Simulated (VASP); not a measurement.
# Ti3AlB3 (Amm2) in VASP: single point with PBE

Aim: the single point of Ti3AlB3 with PBE.

All numbers are computed with VASP 6.6.1; they aren't measurements. Logs are shortened: lines on timing, memory, paths and dates and some standing lists are left out, and cuts for length are marked.

## (1) The cell of the first run

The structure is orthorhombic, space group Amm2 (No. 38). Conventional cell: a = 3.876 Å, b = 7.821 Å, c = 5.999 Å, α = 90.00°, β = 90.00°, γ = 90.00°. Within 3.5 Å of Ti (site symmetry m) lie 8 B at 2.28 to 3.40 Å and 5 Ti at 2.55 to 3.12 Å and 4 Al at 3.18 to 3.23 Å. Ti (site symmetry mm2) has 5 B at 2.21 to 2.26 Å and 4 Ti at 2.55 to 2.59 Å and 2 Al at 2.70 Å within 2.9 Å. Al (site symmetry mm2) has 4 B at 1.96 to 2.77 Å and 2 Ti at 2.70 Å within 2.8 Å. Within 2.5 Å of B (site symmetry m) lie 1 B at 1.83 Å and 4 Ti at 2.26 to 2.45 Å. Within 2.6 Å of B (site symmetry mm2) lie 2 Al at 1.96 Å and 3 Ti at 2.21 to 2.28 Å.

The cell was generated, and may not be a known phase.

## (2) Single point, PBE

Contents of INCAR:

```
SYSTEM = Ti3AlB3
PREC = Accurate ; ENCUT = 500
EDIFF = 1E-6 ; ISMEAR = 0
SIGMA = 0.2 ; LREAL = .False.
LASPH = .True. ; NELM = 120
ALGO = Normal ; ISIF = 2
LWAVE = .False. ; LCHARG = .False.
GGA = PE ; NBANDS = 33
GGA_COMPAT = .False.
```

Contents of KPOINTS:

```
Automatic mesh
0
Gamma
  4 4 4
  0 0 0
```

Contents of POSCAR:

```
Ti3AlB3
1.0
    3.8762371178      0.0000000000      0.0000000000
    0.0000000000      3.9105215596      2.9996904707
    0.0000000000     -3.9105215596      2.9996904707
Ti Al B
3 1 3
Direct
    0.5000000000      0.8861184892      0.4968477266
    0.5000000000      0.4968477266      0.8861184892
    0.5000000000      0.3413075436      0.3413075436
    0.0000000000      1.0272661397      1.0272661397
    0.0000000000      0.5791548175      0.3456703892
    0.0000000000      0.3456703892      0.5791548175
    0.5000000000     -0.0266712858     -0.0266712858
```

Potentials or basis: VASP PAW PBE potentials, release 64 (Ti_sv, Al, B).

Started as:

```
$ cat potpaw_PBE.64/Ti_sv/POTCAR potpaw_PBE.64/Al/POTCAR potpaw_PBE.64/B/POTCAR > POTCAR
$ mpirun -np 1 vasp_std > vasp.out
```

OUTCAR:

```text
SYSTEM = Ti3AlB3
   PREC = Accurate
   ENCUT = 500
   EDIFF = 1E-6
   ISMEAR = 0
   LREAL = .False.
   LASPH = .True.
   NELM = 120
   ISIF = 2
   GGA = PE

 ion  position               nearest neighbor table
   1  0.500  0.886  0.497-   7 2.28   5 2.45   5 2.45   3 2.55   3 2.59
   2  0.500  0.497  0.886-   7 2.28   6 2.45   6 2.45   3 2.55   3 2.59
   3  0.500  0.341  0.341-   7 2.21   6 2.26   5 2.26   5 2.26   6 2.26   2 2.55   1 2.55   2 2.59
                             1 2.59   4 2.70   4 2.70
   4  0.000  0.027  0.027-   7 1.96   7 1.96   3 2.70   3 2.70   5 2.77   6 2.77
   5  0.000  0.579  0.346-   6 1.83   3 2.26   3 2.26   1 2.45   1 2.45   4 2.77
   6  0.000  0.346  0.579-   5 1.83   3 2.26   3 2.26   2 2.45   2 2.45   4 2.77
   7  0.500  0.973  0.973-   4 1.96   4 1.96   3 2.21   2 2.28   1 2.28

  LATTYP: Found a base centered orthorhombic cell.
 ALAT       =     5.9993809414
 B/A-ratio  =     1.3036416916
 C/A-ratio  =     0.6461061826

  Lattice vectors:

 A1 = (   0.0000000000,   3.9105215596,   2.9996904707)
 A2 = (   0.0000000000,  -3.9105215596,   2.9996904707)
 A3 = (   3.8762371178,   0.0000000000,   0.0000000000)

Analysis of symmetry for initial positions (statically):
=====================================================================
 Subroutine PRICEL returns:
 Original cell was already a primitive cell.

 Routine SETGRP: Setting up the symmetry group for a
 base centered orthorhombic supercell.

 Subroutine GETGRP returns: Found  4 space group operations
 (whereof  4 operations were pure point group operations)
 out of a pool of  8 trial point group operations.

The static configuration has the point symmetry C_2v.

Analysis of symmetry for dynamics (positions and initial velocities):
=====================================================================
 Subroutine PRICEL returns:
 Original cell was already a primitive cell.

 Routine SETGRP: Setting up the symmetry group for a
 base centered orthorhombic supercell.

 Subroutine GETGRP returns: Found  4 space group operations
 (whereof  4 operations were pure point group operations)
 out of a pool of  8 trial point group operations.

The dynamic configuration has the point symmetry C_2v.

 Subroutine INISYM returns: Found  4 space group operations
 (whereof  4 operations are pure point group operations),
 and found     1 'primitive' translations

----------------------------------------------------------------------------------------

                                     Primitive cell

  volume of cell :      90.9393

  direct lattice vectors                    reciprocal lattice vectors
     3.876237118  0.000000000  0.000000000     0.257982154  0.000000000  0.000000000
     0.000000000  3.910521560  2.999690471     0.000000000  0.127860182  0.166683865
     0.000000000 -3.910521560  2.999690471     0.000000000 -0.127860182  0.166683865

  length of vectors
     3.876237118  4.928521258  4.928521258     0.257982154  0.210075551  0.210075551

  position of ions in fractional coordinates (direct lattice)
     0.500000000  0.886118489  0.496847727
     0.500000000  0.496847727  0.886118489
     0.500000000  0.341307544  0.341307544
     0.000000000  0.027266140  0.027266140
     0.000000000  0.579154817  0.345670389
     0.000000000  0.345670389  0.579154817
     0.500000000  0.973328714  0.973328714

  ion indices of the primitive-cell ions
   primitive index   ion index
                 1           1
                 2           2
                 3           3
                 4           4
                 5           5
                 6           6
                 7           7

----------------------------------------------------------------------------------------

 KPOINTS: Automatic mesh

Automatic generation of k-mesh.
 Grid dimensions read from file:
 generate k-points for:    4    4    4

 Generating k-lattice:

  Cartesian coordinates                     Fractional coordinates (reciprocal lattice)
     0.064495538  0.000000000  0.000000000     0.250000000  0.000000000  0.000000000
     0.000000000  0.031965046  0.041670966     0.000000000  0.250000000  0.000000000
     0.000000000 -0.031965046  0.041670966     0.000000000  0.000000000  0.250000000

  Length of vectors
     0.064495538  0.052518888  0.052518888

  Shift w.r.t. Gamma in fractional coordinates (k-lattice)
     0.000000000  0.000000000  0.000000000

 Subroutine IBZKPT returns following result:
 ===========================================

 Found     21 irreducible k-points:

 Following reciprocal coordinates:
            Coordinates               Weight
  0.000000  0.000000  0.000000      1.000000
  0.250000  0.000000  0.000000      2.000000
  0.500000  0.000000  0.000000      1.000000
  0.000000  0.250000  0.000000      4.000000
  0.250000  0.250000  0.000000      8.000000
  0.500000  0.250000  0.000000      4.000000
[... 13 lines left out ...]
  0.250000  0.500000  0.500000      2.000000
  0.500000  0.500000  0.500000      1.000000
   k-points           NKPTS =     21   k-points in BZ     NKDIM =     21   number of bands    NBANDS=     33
   number of dos      NEDOS =    301   number of ions     NIONS =      7
   total plane-waves  NPLWV =  36288
   dimension x,y,z NGX =    28 NGY =   36 NGZ =   36
   dimension x,y,z NGXF=    56 NGYF=   72 NGZF=   72
   ions per type =               3   1   3
   NGX,Y,Z   is equivalent  to a cutoff of  12.01, 12.14, 12.14 a.u.
   NGXF,Y,Z  is equivalent  to a cutoff of  24.02, 24.29, 24.29 a.u.
 SYSTEM =  Ti3AlB3
   PREC   = accura    normal or accurate (medium, high low for compatibility)
   ISTART =      0    job   : 0-new  1-cont  2-samecut
   ICHARG =      2    charge: 1-file 2-atom 10-const
   ISPIN  =      1    spin polarized calculation?
   LNONCOLLINEAR =      F non collinear calculations
   LSORBIT =      F    spin-orbit coupling
   LASPH  =      T    aspherical Exc in radial PAW
   ENCUT  =  500.0 eV  36.75 Ry    6.06 a.u.   7.07  8.99  8.99*2*pi/ulx,y,z
   NELM   =    120;   NELMIN=  2; NELMDL= -5     # of ELM steps
   EDIFF  = 0.1E-05   stopping-criterion for ELM
   LREAL  =      F    real-space projection
   EDIFFG = 0.1E-04   stopping-criterion for IOM
   NSW    =      0    number of steps for IOM
   IBRION =     -1    ionic relax: 0-MD 1-quasi-New 2-CG
   NFREE  =      0    steps in history (QN), initial steepest desc. (CG)
   ISIF   =      2    stress and relaxation
   ISYM   =      2    0-nonsym 1-usesym 2-fastsym
   POTIM  = 0.5000    time-step for ionic-motion
   TEBEG  =    0.0;   TEEND  =   0.0 temperature during run
   PSTRESS=    0.0 pullay stress
   NELECT =      48.0000    total number of electrons
   NUPDOWN=      -1.0000    fix difference up-down
   EMIN   =  10.00;   EMAX   =-10.00  energy-range for DOS
   EFERMI =   0.00;   METHOD = LEGACY
   ISMEAR =     0;   SIGMA  =   0.20  broadening in eV -4-tet -1-fermi 0-gaus
   EFERMI_NEDOS =   21; number of points for ismear=-14 and -15
   IALGO  =     38    algorithm
   IMIX   =      4    mixing-type and parameters
     AMIX     =   0.40;   BMIX     =  1.00
     AMIX_MAG =   1.60;   BMIX_MAG =  1.00
  volume/ion in A,a.u.               =      12.99        87.67
  Fermi-wavevector in a.u.,A,eV,Ry     =   1.323035  2.500174 23.815942  1.750422
  Thomas-Fermi vector in A             =   2.452673
   LORBIT       =      0    0 simple, 1 ext, 2 COOP (PROOUT), +10 PAW based schemes
   GGA     = PE    functional components
   LHFCALC =     F    Hartree Fock is set to
   AEXX    =    0.0000 exact exchange contribution
   IVDW    =     0    specifies the selected vdW correction
   LEPSILON=     F    determine dielectric tensor
   LRPA    =     F    only Hartree local field effects (RPA)
 non-spin polarized calculation
 Gauss-broadening in eV      SIGMA  =   0.20
  energy-cutoff  :      500.00
  volume of cell :       90.94
 maximum number of plane-waves:      2330
   NGX = 15   NGY = 17   NGZ = 17

 number of electron      48.0000010 magnetization

 Free energy of the ion-electron system (eV)
  ---------------------------------------------------
  ext. energy  EPLUGINS =         0.00000000
  ---------------------------------------------------
  free energy    TOTEN  =       -46.84159492 eV

  energy without entropy =      -46.74120183  energy(sigma->0) =      -46.79139838

 E-fermi :   7.3335     XC(G=0): -11.2539

 val. band max:        7.3306090455   @ k =   0.2500   0.5000   0.5000
 cond. band min:       7.3428711737   @ k =   0.2500   0.2500   0.0000
 fundamental gap:      0.0122621283
 Fermi energy:         7.3335465391

 k-point     1 :       0.0000    0.0000    0.0000
  band No.  band energies     occupation
      1     -49.5460      2.00000
      2     -49.5019      2.00000
      3     -48.7175      2.00000
      4     -26.0384      2.00000
      5     -26.0034      2.00000
      6     -25.8079      2.00000
[... 25 lines left out ...]
     32      10.4027      0.00000
     33      10.6757      0.00000

 k-point     2 :       0.2500    0.0000    0.0000
  band No.  band energies     occupation
      1     -49.5455      2.00000
      2     -49.5015      2.00000
      3     -48.7169      2.00000
      4     -26.0372      2.00000
      5     -26.0020      2.00000
      6     -25.8189      2.00000
[... 25 lines left out ...]
     32      10.3188      0.00000
     33      10.3876      0.00000
[... 646 lines left out ...]
     32      10.5990      0.00000
     33      10.7110      0.00000

 k-point    21 :       0.5000    0.5000    0.5000
  band No.  band energies     occupation
      1     -49.5189      2.00000
      2     -49.5134      2.00000
      3     -48.7329      2.00000
      4     -25.8876      2.00000
      5     -25.8638      2.00000
      6     -25.8334      2.00000
[... 25 lines left out ...]
     32       9.9221      0.00000
     33      10.0754      0.00000

------------------------ aborting loop because EDIFF is reached ----------------------------------------

  FORCE on cell =-STRESS in cart. coord.  units (eV):
  Direction    XX          YY          ZZ          XY          YZ          ZX
  --------------------------------------------------------------------------------------
  -------------------------------------------------------------------------------------
  Total        0.0261638      0.2734500     -0.0900039      0.0000000      0.0000000      0.0000000
  in kB        0.4609569      4.8176698     -1.5856979      0.0000000      0.0000000      0.0000000
  external PRESSURE =       1.2309763 kB  Pullay stress =       0.0000000 kB

 VOLUME and BASIS-vectors are now :
 -----------------------------------------------------------------------------
  energy-cutoff  :      500.00
  volume of cell :       90.94
      direct lattice vectors                 reciprocal lattice vectors
     3.876237118  0.000000000  0.000000000     0.257982154  0.000000000  0.000000000
     0.000000000  3.910521560  2.999690471     0.000000000  0.127860182  0.166683865
     0.000000000 -3.910521560  2.999690471     0.000000000 -0.127860182  0.166683865

 POSITION                                       TOTAL-FORCE (eV/Angst)
 -----------------------------------------------------------------------------------
      1.93812      1.52225      4.14847         0.000000      0.056539     -0.021589
      1.93812     -1.52225      4.14847         0.000000     -0.056539     -0.021589
      1.93812      0.00000      2.04763         0.000000     -0.000000     -0.013631
      0.00000      0.00000      0.16358         0.000000     -0.000000      0.016810
      0.00000      0.91305      2.77419         0.000000      0.025112      0.019694
      0.00000     -0.91305      2.77419         0.000000     -0.025112      0.019694
      1.93812      0.00000      5.83937         0.000000     -0.000000      0.000612
 -----------------------------------------------------------------------------------
    total drift:                                0.000000      0.000000     -0.001441

  FREE ENERGIE OF THE ION-ELECTRON SYSTEM (eV)
  ---------------------------------------------------
  free  energy   TOTEN  =       -46.8415949209 eV

  energy  without entropy=      -46.7412018329  energy(sigma->0) =      -46.79139838
```

Run time: 38 s. Hardware: 1 thread of Intel Xeon 8481C, shared host; peak memory 0.21 GiB.

What came out:

```
Free energy            : -46.8416 eV
Pressure               : 0.1 GPa
Largest force          : 0.061 eV/Å
Band gap on the k mesh : zero (bands 24 and 25 overlap by 0.26 eV)
```

Forces on the atoms (eV/Å):
```
Ti   0.000  0.057 -0.022
Ti   0.000 -0.057 -0.022
Ti   0.000  0.000 -0.014
Al   0.000  0.000  0.017
B    0.000  0.025  0.020
B    0.000 -0.025  0.020
B    0.000  0.000  0.001
```

Stress tensor (GPa, compression positive):
```
 0.05  0.00  0.00
 0.00  0.48  0.00
 0.00  0.00 -0.16
```

Caveat: the k points lie up to 0.41 Å⁻¹ apart.
